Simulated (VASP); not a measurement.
# TaC (Fm-3m) in VASP: notebook

The runs below take TaC through single point, with PBE.

All numbers are computed with VASP 6.6.1; they aren't measurements. Logs are shortened: lines on timing, memory, paths and dates and some standing lists are left out, and cuts for length are marked.

## Step 1: The cell of the first run

It takes space group Fm-3m (No. 225, cubic). Conventional cell: a = 4.446 Å, b = 4.446 Å, c = 4.446 Å, α = 90.00°, β = 90.00°, γ = 90.00°. Within 2.9 Å of Ta (site symmetry m-3m) lie 6 C at 2.22 Å. C (site symmetry m-3m) has 6 Ta at 2.22 Å within 2.9 Å.

## Step 2: Single point, PBE

Contents of INCAR:

```
PREC = Accurate
ENCUT = 600
EDIFF = 1E-6
ISMEAR = -1
SIGMA = 0.05
LREAL = F
LASPH = T
NELM = 120
ALGO = Normal
ISIF = 2
LWAVE = F
LCHARG = F
GGA = PE
NBANDS = 14
GGA_COMPAT = F
```

Contents of KPOINTS:

```
Automatic mesh
0
Gamma
  13 13 13
```

Contents of POSCAR:

```
TaC
1.0
    0.0000000000      2.2230000000      2.2230000000
    2.2230000000      0.0000000000      2.2230000000
    2.2230000000      2.2230000000      0.0000000000
Ta C
1 1
Direct
    0.0000000000      0.0000000000      0.0000000000
    0.5000000000      0.5000000000      0.5000000000
```

Potentials or basis: VASP PAW PBE potentials, release 64 (Ta_pv, C).

The run is started by

```bash
> cat potpaw_PBE.64/Ta_pv/POTCAR potpaw_PBE.64/C/POTCAR > POTCAR
> mpirun -np 1 vasp_std > vasp.out
```

OUTCAR:

```text
PREC = Accurate
   ENCUT = 600
   EDIFF = 1E-6
   ISMEAR = -1
   LREAL = F
   LASPH = T
   NELM = 120
   ISIF = 2
   GGA = PE

 ion  position               nearest neighbor table
   1  0.000  0.000  0.000-   2 2.22   2 2.22   2 2.22   2 2.22   2 2.22   2 2.22
   2  0.500  0.500  0.500-   1 2.22   1 2.22   1 2.22   1 2.22   1 2.22   1 2.22

  LATTYP: Found a face centered cubic cell.
 ALAT       =     4.4460000000

  Lattice vectors:

 A1 = (   0.0000000000,   2.2230000000,   2.2230000000)
 A2 = (   2.2230000000,   0.0000000000,   2.2230000000)
 A3 = (   2.2230000000,   2.2230000000,   0.0000000000)

Analysis of symmetry for initial positions (statically):
=====================================================================
 Subroutine PRICEL returns:
 Original cell was already a primitive cell.

 Routine SETGRP: Setting up the symmetry group for a
 face centered cubic supercell.

 Subroutine GETGRP returns: Found 48 space group operations
 (whereof 48 operations were pure point group operations)
 out of a pool of 48 trial point group operations.

The static configuration has the point symmetry O_h .

Analysis of symmetry for dynamics (positions and initial velocities):
=====================================================================
 Subroutine PRICEL returns:
 Original cell was already a primitive cell.

 Routine SETGRP: Setting up the symmetry group for a
 face centered cubic supercell.

 Subroutine GETGRP returns: Found 48 space group operations
 (whereof 48 operations were pure point group operations)
 out of a pool of 48 trial point group operations.

The dynamic configuration has the point symmetry O_h .

 Subroutine INISYM returns: Found 48 space group operations
 (whereof 48 operations are pure point group operations),
 and found     1 'primitive' translations

----------------------------------------------------------------------------------------

                                     Primitive cell

  volume of cell :      21.9709

  direct lattice vectors                    reciprocal lattice vectors
     0.000000000  2.223000000  2.223000000    -0.224921278  0.224921278  0.224921278
     2.223000000  0.000000000  2.223000000     0.224921278 -0.224921278  0.224921278
     2.223000000  2.223000000  0.000000000     0.224921278  0.224921278 -0.224921278

  length of vectors
     3.143796749  3.143796749  3.143796749     0.389575080  0.389575080  0.389575080

  position of ions in fractional coordinates (direct lattice)
     0.000000000  0.000000000  0.000000000
     0.500000000  0.500000000  0.500000000

  ion indices of the primitive-cell ions
   primitive index   ion index
                 1           1
                 2           2

----------------------------------------------------------------------------------------

 KPOINTS: Automatic mesh

Automatic generation of k-mesh.
 Grid dimensions read from file:
 generate k-points for:   13   13   13

 Generating k-lattice:

  Cartesian coordinates                     Fractional coordinates (reciprocal lattice)
    -0.017301637  0.017301637  0.017301637     0.076923077  0.000000000  0.000000000
     0.017301637 -0.017301637  0.017301637     0.000000000  0.076923077  0.000000000
     0.017301637  0.017301637 -0.017301637     0.000000000  0.000000000  0.076923077

  Length of vectors
     0.029967314  0.029967314  0.029967314

  Shift w.r.t. Gamma in fractional coordinates (k-lattice)
     0.000000000  0.000000000  0.000000000

 Subroutine IBZKPT returns following result:
 ===========================================

 Found     84 irreducible k-points:

 Following reciprocal coordinates:
            Coordinates               Weight
  0.000000  0.000000  0.000000      1.000000
  0.076923  0.000000  0.000000      8.000000
  0.153846  0.000000  0.000000      8.000000
  0.230769  0.000000  0.000000      8.000000
  0.307692  0.000000  0.000000      8.000000
  0.384615  0.000000  0.000000      8.000000
[... 16 lines left out ...]
  0.384615  0.153846  0.000000     24.000000
  0.461538  0.153846  0.000000     24.000000
 [... further k-points ...]
   k-points           NKPTS =     84   k-points in BZ     NKDIM =     84   number of bands    NBANDS=     14
   number of dos      NEDOS =    301   number of ions     NIONS =      2
   total plane-waves  NPLWV =  21952
   dimension x,y,z NGX =    28 NGY =   28 NGZ =   28
   dimension x,y,z NGXF=    56 NGYF=   56 NGZF=   56
   ions per type =               1   1
   NGX,Y,Z   is equivalent  to a cutoff of  14.81, 14.81, 14.81 a.u.
   NGXF,Y,Z  is equivalent  to a cutoff of  29.61, 29.61, 29.61 a.u.
 SYSTEM =  unknown system
   PREC   = accura    normal or accurate (medium, high low for compatibility)
   ISTART =      0    job   : 0-new  1-cont  2-samecut
   ICHARG =      2    charge: 1-file 2-atom 10-const
   ISPIN  =      1    spin polarized calculation?
   LNONCOLLINEAR =      F non collinear calculations
   LSORBIT =      F    spin-orbit coupling
   LASPH  =      T    aspherical Exc in radial PAW
   ENCUT  =  600.0 eV  44.10 Ry    6.64 a.u.   6.28  6.28  6.28*2*pi/ulx,y,z
   NELM   =    120;   NELMIN=  2; NELMDL= -5     # of ELM steps
   EDIFF  = 0.1E-05   stopping-criterion for ELM
   LREAL  =      F    real-space projection
   EDIFFG = 0.1E-04   stopping-criterion for IOM
   NSW    =      0    number of steps for IOM
   IBRION =     -1    ionic relax: 0-MD 1-quasi-New 2-CG
   NFREE  =      0    steps in history (QN), initial steepest desc. (CG)
   ISIF   =      2    stress and relaxation
   ISYM   =      2    0-nonsym 1-usesym 2-fastsym
   POTIM  = 0.5000    time-step for ionic-motion
   TEBEG  =    0.0;   TEEND  =   0.0 temperature during run
   PSTRESS=    0.0 pullay stress
   NELECT =      15.0000    total number of electrons
   NUPDOWN=      -1.0000    fix difference up-down
   EMIN   =  10.00;   EMAX   =-10.00  energy-range for DOS
   EFERMI =   0.00;   METHOD = LEGACY
   ISMEAR =    -1;   SIGMA  =   0.05  broadening in eV -4-tet -1-fermi 0-gaus
   EFERMI_NEDOS =   21; number of points for ismear=-14 and -15
   IALGO  =     38    algorithm
   IMIX   =      4    mixing-type and parameters
     AMIX     =   0.40;   BMIX     =  1.00
     AMIX_MAG =   1.60;   BMIX_MAG =  1.00
  volume/ion in A,a.u.               =      10.99        74.13
  Fermi-wavevector in a.u.,A,eV,Ry     =   1.441526  2.724089 28.272865  2.077997
  Thomas-Fermi vector in A             =   2.560148
   LORBIT       =      0    0 simple, 1 ext, 2 COOP (PROOUT), +10 PAW based schemes
   GGA     = PE    functional components
   LHFCALC =     F    Hartree Fock is set to
   AEXX    =    0.0000 exact exchange contribution
   IVDW    =     0    specifies the selected vdW correction
   LEPSILON=     F    determine dielectric tensor
   LRPA    =     F    only Hartree local field effects (RPA)
 non-spin polarized calculation
  energy-cutoff  :      600.00
  volume of cell :       21.97
 maximum number of plane-waves:       748
 NGX is ok and might be reduce to    28

 number of electron      14.9999999 magnetization

 Free energy of the ion-electron system (eV)
  ---------------------------------------------------
  ext. energy  EPLUGINS =         0.00000000
  ---------------------------------------------------
  free energy    TOTEN  =       -22.19945948 eV

  energy without entropy =      -22.19585404  energy(sigma->0) =      -22.19765676

 E-fermi :   8.4679     XC(G=0): -13.2355

 val. band max:        8.4520921543   @ k =   0.0769   0.0000   0.0000
 cond. band min:       8.5469177178   @ k =  -0.2308   0.0769   0.0000
 fundamental gap:      0.0948255635
 Fermi energy:         8.4678776390

 k-point     1 :       0.0000    0.0000    0.0000
  band No.  band energies     occupation
      1     -26.5944      2.00000
      2     -26.5944      2.00000
      3     -26.5944      2.00000
      4      -6.4028      2.00000
      5       7.1132      2.00000
      6       7.1132      2.00000
      7       7.1132      2.00000
      8       7.9773      1.99989
      9       7.9773      1.99989
     10       7.9773      1.99989
     11       9.1193      0.00000
     12       9.1193      0.00000
     13      15.1096      0.00000
     14      18.5155      0.00000

 k-point     2 :       0.0769    0.0000    0.0000
  band No.  band energies     occupation
      1     -26.6389      2.00000
      2     -26.5989      2.00000
      3     -26.5989      2.00000
      4      -6.2341      2.00000
      5       6.2865      2.00000
      6       6.6794      2.00000
      7       6.6794      2.00000
      8       7.6044      2.00000
      9       7.6044      2.00000
     10       8.4521      1.15656
     11      10.2609      0.00000
     12      10.2609      0.00000
     13      15.4329      0.00000
     14      18.9410      0.00000

 k-point     3 :       0.1538    0.0000    0.0000
  band No.  band energies     occupation
      1     -26.7603      2.00000
      2     -26.6111      2.00000
      3     -26.6111      2.00000
      4      -5.7483      2.00000
      5       4.9529      2.00000
      6       5.5568      2.00000
      7       5.5568      2.00000
      8       7.9753      1.99989
      9       7.9753      1.99989
     10       8.9300      0.00019
     11      11.9916      0.00000
     12      11.9916      0.00000
     13      16.2163      0.00000
     14      20.0599      0.00000
[... 324 lines left out ...]
 k-point    23 :       0.3846    0.1538    0.0000
  band No.  band energies     occupation
      1     -27.1316      2.00000
      2     -26.7194      2.00000
      3     -26.7115      2.00000
      4      -3.6573      2.00000
      5       1.6317      2.00000
      6       3.5902      2.00000
      7       4.2731      2.00000
      8       8.0217      1.99973
      9      11.0217      0.00000
     10      11.6382      0.00000
     11      14.3127      0.00000
     12      15.9513      0.00000
     13      18.5722      0.00000
     14      21.2782      0.00000

 k-point    24 :       0.4615    0.1538    0.0000
  band No.  band energies     occupation
      1     -27.2278      2.00000
      2     -26.7518      2.00000
      3     -26.7137      2.00000
      4      -2.9203      2.00000
      5       0.9000      2.00000
      6       3.2572      2.00000
      7       3.7057      2.00000
      8       8.9406      0.00016
      9      11.4592      0.00000
     10      12.0878      0.00000
     11      15.7267      0.00000
     12      15.8086      0.00000
     13      18.6265      0.00000
     14      20.7933      0.00000

 [... further k-points ...]

------------------------ aborting loop because EDIFF is reached ----------------------------------------

  FORCE on cell =-STRESS in cart. coord.  units (eV):
  Direction    XX          YY          ZZ          XY          YZ          ZX
  --------------------------------------------------------------------------------------
  -------------------------------------------------------------------------------------
  Total        1.0038683      1.0038683      1.0038683     -0.0000000      0.0000000      0.0000000
  in kB       73.2046938     73.2046938     73.2046938     -0.0000000      0.0000000      0.0000000
  external PRESSURE =      73.2046938 kB  Pullay stress =       0.0000000 kB

 VOLUME and BASIS-vectors are now :
 -----------------------------------------------------------------------------
  energy-cutoff  :      600.00
  volume of cell :       21.97
      direct lattice vectors                 reciprocal lattice vectors
     0.000000000  2.223000000  2.223000000    -0.224921278  0.224921278  0.224921278
     2.223000000  0.000000000  2.223000000     0.224921278 -0.224921278  0.224921278
     2.223000000  2.223000000  0.000000000     0.224921278  0.224921278 -0.224921278

 POSITION                                       TOTAL-FORCE (eV/Angst)
 -----------------------------------------------------------------------------------
      0.00000      0.00000      0.00000         0.000000     -0.000000     -0.000000
      2.22300      2.22300      2.22300        -0.000000      0.000000      0.000000
 -----------------------------------------------------------------------------------
    total drift:                                0.000000      0.000000      0.000000

  FREE ENERGIE OF THE ION-ELECTRON SYSTEM (eV)
  ---------------------------------------------------
  free  energy   TOTEN  =       -22.1994594795 eV

  energy  without entropy=      -22.1958540401  energy(sigma->0) =      -22.19765676
```

Wall time 64 s (1 thread of AMD EPYC 7R43 (Zen 3), shared host); peak memory 0.14 GiB.

What came out:

| Quantity | Value |
| --- | --- |
| Free energy | -22.1995 eV |
| Pressure | 7.3 GPa |
| Band gap on the k mesh | zero (an odd number of electrons rules out a gap without spin polarisation) |

Levels at points of the mesh, in eV from the Fermi level:
```tsv
k point	band 5	band 6	band 7	band 8	band 9	band 10	band 11	band 12
(0.00, 0.00, 0.00)	-1.35	-1.35	-1.35	-0.49	-0.49	-0.49	0.65	0.65
```

Caveat: the cell stands under pressure; spin-orbit coupling is left out, which moves the levels of the heavy elements; an odd number of electrons without spin polarisation forces a metal; a magnetic or distorted state may lie lower.

## Step 3: Single point, PBE

Contents of INCAR:

```
SYSTEM = TaC
  PREC = Accurate
  ENCUT = 600
  EDIFF = 1E-6
  ISMEAR = -1
  SIGMA = 0.05
  LREAL = .False.
  LASPH = .True.
  NELM = 120
  ALGO = Normal
  ISIF = 2
  LWAVE = .False.
  LCHARG = .True.
  GGA = PE
  LELF = .True.
  LVHAR = .True.
  NBANDS = 14
  GGA_COMPAT = .False.
```

Contents of KPOINTS:

```
Automatic mesh
0
Gamma
  13 13 13
  0 0 0
```

POSCAR is that of step 2.

Potentials or basis: VASP PAW PBE potentials, release 64 (Ta_pv, C).

The run is started by

```bash
> cat potpaw_PBE.64/Ta_pv/POTCAR potpaw_PBE.64/C/POTCAR > POTCAR
> mpirun -np 1 vasp_std > vasp.out
```

It took 68 s on 1 thread of AMD EPYC 7R43 (Zen 3), shared host; peak memory 0.14 GiB.

It converged, with:

```yaml
Free_energy: -22.1995 eV
Pressure: 7.3 GPa
Band_gap_on_the_k_mesh: zero (an odd number of electrons rules out a gap without spin polarisation)
```

Levels at points of the mesh, in eV from the Fermi level:
```
           k point  band 6  band 7  band 8  band 9  band 10  band 11
(0.00, 0.00, 0.00)   -1.35   -1.35   -0.49   -0.49    -0.49     0.65
```

Caveat: the cell stands under pressure; spin-orbit coupling is left out, which moves the levels of the heavy elements; an odd number of electrons without spin polarisation forces a metal; a magnetic or distorted state may lie lower.

The gap in the log of VASP goes by the Fermi energy; the results here count the filled bands.